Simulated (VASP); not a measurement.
Here is a VASP 6.6.1 calculation.

INCAR

```
SYSTEM = Zr3AlN4
  PREC = Accurate
  ENCUT = 600
  EDIFF = 1E-6
  ISMEAR = 0
  SIGMA = 0.15
  LREAL = .FALSE.
  LASPH = .TRUE.
  NELM = 120
  ALGO = Normal
  ISIF = 2
  LWAVE = .FALSE.
  LCHARG = .FALSE.
  GGA = PE
  NBANDS = 40
  GGA_COMPAT = .FALSE.
```

KPOINTS

```
Automatic mesh
0
G
  3 3 3
  0 0 0
```

The input POSCAR:

```
Zr3AlN4
1.0
    5.3703656860      0.0000000000      0.0000000000
    0.0000000000      5.3703656860      0.0000000000
    0.0000000000      0.0000000000      5.3703656860
Zr Al N
3 1 4
Direct
    0.5000000000      0.0000000000      0.0000000000
    0.0000000000      0.5000000000      0.0000000000
    0.0000000000      0.0000000000      0.5000000000
    0.0000000000      0.0000000000      0.0000000000
    0.1990221275      0.1990221275      0.1990221275
    0.1990221275      0.8009778725      0.8009778725
    0.8009778725      0.8009778725      0.1990221275
    0.8009778725      0.1990221275      0.8009778725
```

Potentials or basis: VASP PAW PBE potentials, release 64 (Zr_sv, Al, N).

Run with:

```console
$ cat potpaw_PBE.64/Zr_sv/POTCAR potpaw_PBE.64/Al/POTCAR potpaw_PBE.64/N/POTCAR > POTCAR
$ mpirun -np 1 vasp_std > vasp.out
```

(1) What does it give for the pressure?

(2) Predict the largest force.

(3) Estimate the band gap on the k mesh.

Answers

(1) -0.4 GPa.

(2) 0.020 eV/Å.

(3) zero (an odd number of electrons rules out a gap without spin polarisation).

Caveat: the k points lie up to 0.39 Å⁻¹ apart, too coarse for converged energies and pressures of a metal; an odd number of electrons without spin polarisation forces a metal; a magnetic or distorted state may lie lower.

The PBE single point behind this (8 atoms in its input) took 48 s on one MPI rank of Intel Xeon (Emerald Rapids). The host was shared, so the time is rough.
